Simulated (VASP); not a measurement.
Input of a VASP 6.6.1 run:

File INCAR:

```
SYSTEM = SiB4Mo
PREC = Accurate
ENCUT = 520
EDIFF = 1E-6
ISMEAR = 0
SIGMA = 0.1
LREAL = .FALSE.
LASPH = .TRUE.
NELM = 80
ALGO = Normal
ISIF = 2
LWAVE = .FALSE.
LCHARG = .FALSE.
GGA = PE
NBANDS = 24
```

File KPOINTS:

```
Automatic mesh
0
G
  6 6 6
  0 0 0
```

Contents of POSCAR:

```
SiB4Mo
1.0
    0.0000000000      3.1164738900      3.1164738900
    3.1164738900      0.0000000000      3.1164738900
    3.1164738900      3.1164738900      0.0000000000
Si B Mo
1 4 1
Direct
    0.0000000000      0.0000000000      0.0000000000
    0.8728322400      0.3757225900      0.3757225900
    0.3757225900      0.3757225900      0.3757225900
    0.3757225900      0.8728322400      0.3757225900
    0.3757225900      0.3757225900      0.8728322400
    0.7500000000      0.7500000000      0.7500000000
```

Potentials or basis: VASP PAW PBE potentials, release 64 (Si, B, Mo_sv).

Launch:

```console
$ cat potpaw_PBE.64/Si/POTCAR potpaw_PBE.64/B/POTCAR potpaw_PBE.64/Mo_sv/POTCAR > POTCAR
$ mpirun -np 1 vasp_std > vasp.out
```

(1) Estimate the pressure.

(2) Predict the largest force.

(3) Estimate the band gap on the k mesh.

## Answers

(1) -31.5 GPa.

(2) 0.225 eV/Å.

(3) zero (bands 15 and 16 overlap by 1.05 eV).

Caveat: the cell stands under tension.

Timing: the PBE single point behind this (6 atoms in its input) needed 39 s of wall time on one MPI rank of Intel Xeon 8481C. The host was shared, so the time is rough.
